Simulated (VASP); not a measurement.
# P (Im-3m) in VASP: notebook

The runs below take P through relaxation of cell and atoms, single point, with PBEsol+D4.

All numbers are computed with VASP 6.6.1; they aren't measurements. Logs are shortened: lines on timing, memory, paths and dates and some standing lists are left out, and cuts for length are marked.

## (1) The cell of the first run

It takes space group Im-3m (No. 229, cubic). The conventional cell has a = 2.481 Å, b = 2.481 Å, c = 2.481 Å, α = 90.00°, β = 90.00°, γ = 90.00°. Within 2.8 Å of P (site symmetry m-3m) lie 14 P at 2.15 to 2.48 Å.

This isn't the form of P at room conditions, which is orthorhombic.

## (2) Relaxation of cell and atoms, PBEsol+D4, target pressure 200 GPa, at which the enthalpy is minimised

The input, INCAR:

```
SYSTEM = P
PREC = Accurate
ENCUT = 500
EDIFF = 1E-7
ISMEAR = 0
SIGMA = 0.1
LREAL = .False.
LASPH = .True.
NELM = 120
ALGO = Normal
ISIF = 3
LWAVE = .False.
LCHARG = .False.
GGA = PS
IVDW = 13
IBRION = 2
NSW = 70
EDIFFG = -0.004
PSTRESS = 2000.0
GGA_COMPAT = .False.
NELMIN = 4
```

The input, KPOINTS:

```
regular mesh
0
Gamma
  24 24 24
  0 0 0
```

The input, POSCAR:

```
P
1.0
   -1.2403561332      1.2403561332      1.2403561332
    1.2403561332     -1.2403561332      1.2403561332
    1.2403561332      1.2403561332     -1.2403561332
P
1
Direct
    0.0000000000      0.0000000000      0.0000000000
```

Potentials or basis: VASP PAW PBE potentials, release 64 (P).

The run is started by

```
$ cat potpaw_PBE.64/P/POTCAR > POTCAR
$ mpirun -np 1 vasp_std > vasp.out
```

OUTCAR:

```text
SYSTEM = P
   PREC = Accurate
   ENCUT = 500
   EDIFF = 1E-7
   ISMEAR = 0
   LREAL = .False.
   LASPH = .True.
   NELM = 120
   ISIF = 3
   GGA = PS
   IVDW = 13
   IBRION = 2
   NSW = 70
   EDIFFG = -0.004
   PSTRESS = 2000.0
   NELMIN = 4

 ion  position               nearest neighbor table
   1  0.000  0.000  0.000-

  LATTYP: Found a body centered cubic cell.
 ALAT       =     2.4807122664

  Lattice vectors:

 A1 = (  -1.2403561332,   1.2403561332,   1.2403561332)
 A2 = (   1.2403561332,  -1.2403561332,   1.2403561332)
 A3 = (   1.2403561332,   1.2403561332,  -1.2403561332)

Analysis of symmetry for initial positions (statically):
=====================================================================
 Subroutine PRICEL returns:
 Original cell was already a primitive cell.

 Routine SETGRP: Setting up the symmetry group for a
 body centered cubic supercell.

 Subroutine GETGRP returns: Found 48 space group operations
 (whereof 48 operations were pure point group operations)
 out of a pool of 48 trial point group operations.

The static configuration has the point symmetry O_h .

Analysis of symmetry for dynamics (positions and initial velocities):
=====================================================================
 Subroutine PRICEL returns:
 Original cell was already a primitive cell.

 Routine SETGRP: Setting up the symmetry group for a
 body centered cubic supercell.

 Subroutine GETGRP returns: Found 48 space group operations
 (whereof 48 operations were pure point group operations)
 out of a pool of 48 trial point group operations.

The dynamic configuration has the point symmetry O_h .

 Subroutine INISYM returns: Found 48 space group operations
 (whereof 48 operations are pure point group operations),
 and found     1 'primitive' translations

----------------------------------------------------------------------------------------

                                     Primitive cell

  volume of cell :       7.6331

  direct lattice vectors                    reciprocal lattice vectors
    -1.240356133  1.240356133  1.240356133     0.000000000  0.403110032  0.403110032
     1.240356133 -1.240356133  1.240356133     0.403110032  0.000000000  0.403110032
     1.240356133  1.240356133 -1.240356133     0.403110032  0.403110032  0.000000000

  length of vectors
     2.148359842  2.148359842  2.148359842     0.570083674  0.570083674  0.570083674

  position of ions in fractional coordinates (direct lattice)
     0.000000000  0.000000000  0.000000000

  ion indices of the primitive-cell ions
   primitive index   ion index
                 1           1
[... 57 lines left out ...]
   dimension x,y,z NGX =    16 NGY =   16 NGZ =   16
   dimension x,y,z NGXF=    32 NGYF=   32 NGZF=   32
   ions per type =               1
   NGX,Y,Z   is equivalent  to a cutoff of  12.38, 12.38, 12.38 a.u.
   NGXF,Y,Z  is equivalent  to a cutoff of  24.76, 24.76, 24.76 a.u.
 SYSTEM =  P
   PREC   = accura    normal or accurate (medium, high low for compatibility)
   ISTART =      0    job   : 0-new  1-cont  2-samecut
   ICHARG =      2    charge: 1-file 2-atom 10-const
   ISPIN  =      1    spin polarized calculation?
   LNONCOLLINEAR =      F non collinear calculations
   LSORBIT =      F    spin-orbit coupling
   LASPH  =      T    aspherical Exc in radial PAW
   ENCUT  =  500.0 eV  36.75 Ry    6.06 a.u.   3.92  3.92  3.92*2*pi/ulx,y,z
   NELM   =    120;   NELMIN=  4; NELMDL= -5     # of ELM steps
   EDIFF  = 0.1E-06   stopping-criterion for ELM
   LREAL  =      F    real-space projection
   EDIFFG = -.4E-02   stopping-criterion for IOM
   NSW    =     70    number of steps for IOM
   IBRION =      2    ionic relax: 0-MD 1-quasi-New 2-CG
   NFREE  =      1    steps in history (QN), initial steepest desc. (CG)
   ISIF   =      3    stress and relaxation
   ISYM   =      2    0-nonsym 1-usesym 2-fastsym
   POTIM  = 0.5000    time-step for ionic-motion
   TEBEG  =    0.0;   TEEND  =   0.0 temperature during run
   PSTRESS= 2000.0 pullay stress
   NELECT =       5.0000    total number of electrons
   NUPDOWN=      -1.0000    fix difference up-down
   EMIN   =  10.00;   EMAX   =-10.00  energy-range for DOS
   EFERMI =   0.00;   METHOD = LEGACY
   ISMEAR =     0;   SIGMA  =   0.10  broadening in eV -4-tet -1-fermi 0-gaus
   EFERMI_NEDOS =   21; number of points for ismear=-14 and -15
   IALGO  =     38    algorithm
   IMIX   =      4    mixing-type and parameters
     AMIX     =   0.40;   BMIX     =  1.00
     AMIX_MAG =   1.60;   BMIX_MAG =  1.00
  volume/ion in A,a.u.               =       7.63        51.51
  Fermi-wavevector in a.u.,A,eV,Ry     =   1.421778  2.686771 27.503531  2.021452
  Thomas-Fermi vector in A             =   2.542552
   LORBIT       =      0    0 simple, 1 ext, 2 COOP (PROOUT), +10 PAW based schemes
   GGA     = PS    functional components
   LHFCALC =     F    Hartree Fock is set to
   AEXX    =    0.0000 exact exchange contribution
   IVDW    =    13    specifies the selected vdW correction
   LEPSILON=     F    determine dielectric tensor
   LRPA    =     F    only Hartree local field effects (RPA)
 conjugate gradient relaxation of ions
 non-spin polarized calculation
 Gauss-broadening in eV      SIGMA  =   0.10
  energy-cutoff  :      500.00
  volume of cell :        7.63
 maximum number of plane-waves:       206
   NGX =  7   NGY =  7   NGZ =  7

--------------------------------------- Ionic step        1  -------------------------------------------

 number of electron       5.0000000 magnetization

 Free energy of the ion-electron system (eV)
  ---------------------------------------------------
  ext. energy  EPLUGINS =         0.00000000
  ---------------------------------------------------
  free energy    TOTEN  =        -2.84043768 eV

  energy without entropy =       -2.83893522  energy(sigma->0) =       -2.83968645

------------------------ aborting loop because EDIFF is reached ----------------------------------------

  DFT-D4 for vdW energy calculation

  Edisp (eV):   -0.50074
[... 73 lines left out ...]
--------------------------------------- Ionic step        3  -------------------------------------------

 number of electron       5.0000000 magnetization

 Free energy of the ion-electron system (eV)
  ---------------------------------------------------
  ext. energy  EPLUGINS =         0.00000000
  ---------------------------------------------------
  free energy    TOTEN  =        -2.83447495 eV

  energy without entropy =       -2.83297777  energy(sigma->0) =       -2.83372636

 E-fermi :  21.5518     XC(G=0): -14.4928

 val. band max:       21.5511284534   @ k =  -0.2917   0.2917   0.2500
 cond. band min:      21.5635646579   @ k =   0.3333   0.1250   0.0417
 fundamental gap:      0.0124362045
 Fermi energy:        21.5518205765

 k-point     1 :       0.0000    0.0000    0.0000
  band No.  band energies     occupation
      1      -3.3100      2.00000
      2      35.5106      0.00000
      3      35.5106      0.00000
      4      35.5106      0.00000
      5      37.4422      0.00000
      6      37.4422      0.00000
[... 199 lines left out ...]
 k-point    24 :       0.4583    0.0417    0.0000
  band No.  band energies     occupation
      1       7.0245      2.00000
      2       9.1820      2.00000
      3      26.0918      0.00000
      4      27.7882      0.00000
      5      31.4815      0.00000
      6      34.2410      0.00000

 [... further k-points ...]

------------------------ aborting loop because EDIFF is reached ----------------------------------------

  DFT-D4 for vdW energy calculation

  Edisp (eV):   -0.50098
[... 28 lines left out ...]
  energy  without entropy=       -3.3339618699  energy(sigma->0) =       -3.33471046

  enthalpy is  TOTEN    =         6.1871855352 eV   P V=        9.5226445914

 reached required accuracy - stopping structural energy minimisation
```

OSZICAR:

```text
N       E                     dE             d eps       ncg     rms          rms(c)
DAV:   1     0.356271293666E+01    0.35627E+01   -0.25639E+03  5778   0.626E+02
[... 19 lines left out ...]
       N       E                     dE             d eps       ncg     rms          rms(c)
DAV:   1    -0.283449376022E+01   -0.23282E-01   -0.88216E-04  5946   0.221E-01    0.740E-02
DAV:   2    -0.283448182679E+01    0.11933E-04   -0.63776E-06  5628   0.292E-02    0.395E-02
DAV:   3    -0.283447523856E+01    0.65882E-05   -0.67799E-06  5658   0.207E-02    0.586E-03
DAV:   4    -0.283447513165E+01    0.10691E-06   -0.85822E-09  4632   0.119E-03    0.301E-03
DAV:   5    -0.283447494641E+01    0.18524E-06   -0.82748E-09  2586   0.802E-04    0.110E-04
DAV:   6    -0.283447495196E+01   -0.55495E-08   -0.20807E-10  2520   0.202E-04
   3 F= 0.61871855E+01 E0= 0.61879341E+01  d E =-.579998E-05
```

CONTCAR:

```text
P
   1.00000000000000
    -1.2401076607752624    1.2401076607752624    1.2401076607752624
     1.2401076607752624   -1.2401076607752624    1.2401076607752624
     1.2401076607752624    1.2401076607752624   -1.2401076607752624
  P
     1
Direct
     0.0000000000000000    0.0000000000000000    0.0000000000000000

  0.00000000E+00  0.00000000E+00  0.00000000E+00
```

Wall time 21 s (1 thread of Intel Xeon 8481C, shared host); peak memory 0.12 GiB.

Results:

```yaml
Free_energy: -3.3355 eV
Relaxed_volume: 7.63 Å³/atom
Relaxed_cell: a = 2.148 Å, b = 2.148 Å, c = 2.148 Å, α = 109.47°, β = 109.47°, γ = 109.47°
Space_group_after_relaxing_to_0.1_Å: Im-3m (No. 229)
Energy_change_on_relaxing_the_run_minimises_the_enthalpy: +5.7 meV/atom
Ionic_steps: 3
Pressure_after_relaxing: 200.0 GPa
Band_gap_on_the_k_mesh: zero (an odd number of electrons rules out a gap without spin polarisation)
Dispersion_energy_per_atom: -0.501 eV
```

Step by step:
```csv
step,energy change (eV),largest force (eV/Å),pressure (GPa),volume (Å³)
1,0.0000,0.0000,199.57,7.63
2,0.0280,0.0000,201.88,7.61
3,0.0057,0.0000,200.04,7.63
```

Final structure:
```
P
1.0
    -1.24011    1.24011    1.24011
     1.24011   -1.24011    1.24011
     1.24011    1.24011   -1.24011
P
1
Direct
  0.00000 0.00000 0.00000
```

Caveat: the cell is relaxed towards a set pressure, so the run minimises the enthalpy, not the energy; the PAW data sets were made with another functional, which shifts forces and pressure a little; an odd number of electrons without spin polarisation forces a metal; a magnetic or distorted state may lie lower.

## (3) Relaxation of cell and atoms, PBEsol+D4, target pressure 48 GPa, at which the enthalpy is minimised

This run uses another cell than the first one, of 10.34 Å³/atom.

The input, INCAR:

```
  PREC = Accurate
  ENCUT = 500
  EDIFF = 1E-7
  ISMEAR = 0
  SIGMA = 0.1
  LREAL = F
  LASPH = T
  NELM = 120
  ALGO = Normal
  ISIF = 3
  LWAVE = F
  LCHARG = F
  GGA = PS
  IVDW = 13
  IBRION = 2
  NSW = 70
  EDIFFG = -0.004
  PSTRESS = 480.0
  GGA_COMPAT = F
  NELMIN = 4
```

The input, KPOINTS:

```
Automatic mesh
0
Gamma
  24 24 24
```

The input, POSCAR:

```
P
1.0
   -1.3725939835      1.3725939835      1.3725939835
    1.3725939835     -1.3725939835      1.3725939835
    1.3725939835      1.3725939835     -1.3725939835
P
1
Direct
    0.0000000000      0.0000000000      0.0000000000
```

Potentials or basis: VASP PAW PBE potentials, release 64 (P).

The run is started by

```
$ cat potpaw_PBE.64/P/POTCAR > POTCAR
$ mpirun -np 1 vasp_std > vasp.out
```

Run time: 29 s. Hardware: 1 thread of Intel Xeon 8481C, shared host; peak memory 0.13 GiB.

Results (log left out):

```
Free energy                                                : -5.1700 eV
Relaxed volume                                             : 10.35 Å³/atom
Relaxed cell                                               : a = 2.378 Å, b = 2.378 Å, c = 2.378 Å, α = 109.47°, β = 109.47°, γ = 109.47°
Space group after relaxing (to 0.1 Å)                      : Im-3m (No. 229)
Energy change on relaxing (the run minimises the enthalpy) : -1.0 meV/atom
Ionic steps                                                : 3
Pressure after relaxing                                    : 48.0 GPa
Band gap on the k mesh                                     : zero (an odd number of electrons rules out a gap without spin polarisation)
Dispersion energy per atom                                 : -0.388 eV
```

Step by step:
| step | energy change (eV) | largest force (eV/Å) | pressure (GPa) | volume (Å³) |
| --- | --- | --- | --- | --- |
| 1 | 0.0000 | 0.0000 | 48.10 | 10.34 |
| 2 | -0.0029 | 0.0000 | 47.82 | 10.35 |
| 3 | -0.0010 | 0.0000 | 48.00 | 10.35 |

Final structure:
```
CELL_PARAMETERS angstrom
-1.37275 1.37275 1.37275
1.37275 -1.37275 1.37275
1.37275 1.37275 -1.37275
ATOMIC_POSITIONS crystal
P 0.00000 0.00000 0.00000
```

Levels at points of the mesh, in eV from the Fermi level:
| k point | band 1 | band 2 | band 3 | band 4 | band 5 | band 6 |
| --- | --- | --- | --- | --- | --- | --- |
| (0.00, 0.00, 0.00) | -20.41 | 10.78 | 10.78 | 10.78 | 12.83 | 12.83 |
| (0.50, 0.00, 0.00) | -11.31 | -10.88 | 3.68 | 6.80 | 7.09 | 9.67 |
| (0.50, 0.50, 0.50) | -3.56 | -3.56 | -3.56 | -1.35 | 0.39 | 0.39 |

Caveat: the cell is relaxed towards a set pressure, so the run minimises the enthalpy, not the energy; the PAW data sets were made with another functional, which shifts forces and pressure a little; an odd number of electrons without spin polarisation forces a metal; a magnetic or distorted state may lie lower.

## (4) Single point, PBEsol+D4

This run uses another cell than the first one, of 13.26 Å³/atom.

The input, INCAR:

```
PREC = Accurate ; ENCUT = 500
EDIFF = 1E-6 ; ISMEAR = 0
SIGMA = 0.1 ; LREAL = F
LASPH = T ; NELM = 120
ALGO = Normal ; ISIF = 2
LWAVE = F ; LCHARG = F
GGA = PS ; IVDW = 13
NBANDS = 8 ; GGA_COMPAT = F
```

The input, KPOINTS:

```
regular mesh
0
Gamma
  24 24 24
```

The input, POSCAR:

```
P
1.0
   -1.4909764175      1.4909764175      1.4909764175
    1.4909764175     -1.4909764175      1.4909764175
    1.4909764175      1.4909764175     -1.4909764175
P
1
Direct
    0.0000000000      0.0000000000      0.0000000000
```

The run is started by

```
$ cat potpaw_PBE.64/P/POTCAR > POTCAR
$ mpirun -np 1 vasp_std > vasp.out
```

Wall time 35 s (1 thread of Intel Xeon 8481C, shared host); peak memory 0.15 GiB.

Results (log left out):

```yaml
Free_energy: -5.5269 eV
Pressure: 0.2 GPa
Band_gap_on_the_k_mesh: zero (an odd number of electrons rules out a gap without spin polarisation)
Dispersion_energy_per_atom: -0.311 eV
```

Levels at points of the mesh, in eV from the Fermi level:
```csv
k point,band 1,band 2,band 3,band 4,band 5,band 6,band 7
"(0.00, 0.00, 0.00)",-17.22,7.90,7.90,7.90,12.23,12.23,12.23
"(0.50, 0.00, 0.00)",-10.19,-8.48,2.72,5.67,7.29,8.50,20.13
"(0.50, 0.50, 0.50)",-3.61,-2.79,-2.79,-2.79,1.99,1.99,24.56
```

Caveat: the PAW data sets were made with another functional, which shifts forces and pressure a little; an odd number of electrons without spin polarisation forces a metal; a magnetic or distorted state may lie lower.

## (5) Overview

| task | cell | gap on the mesh (eV) | pressure (GPa) |
| --- | --- | --- | --- |
| relaxation of cell and atoms | relaxed to 200 GPa from a = 2.148 Å, angles 109.5°, 1 atom | none | 200.0 |
| relaxation of cell and atoms | relaxed to 48 GPa from a = 2.377 Å, angles 109.5°, 1 atom | none | 48.0 |
| single point | a = 2.582 Å, angles 109.5°, 1 atom | none | 0.2 |

Alike in all rows: level PBEsol+D4; potentials or basis VASP PAW PBE potentials, release 64 (P); no spin polarisation; k mesh 24 × 24 × 24; cutoff (eV) 500; smearing gaussian 0.1 eV.

Caveats: the PAW data sets were made with another functional, which shifts forces and pressure a little; an odd number of electrons without spin polarisation forces a metal; a magnetic or distorted state may lie lower; the cell is relaxed towards a set pressure, so the run minimises the enthalpy, not the energy (at least some runs).

Absolute energies hang on the potentials; compare differences alone.

The gap in the log of VASP goes by the Fermi energy; the results here count the filled bands.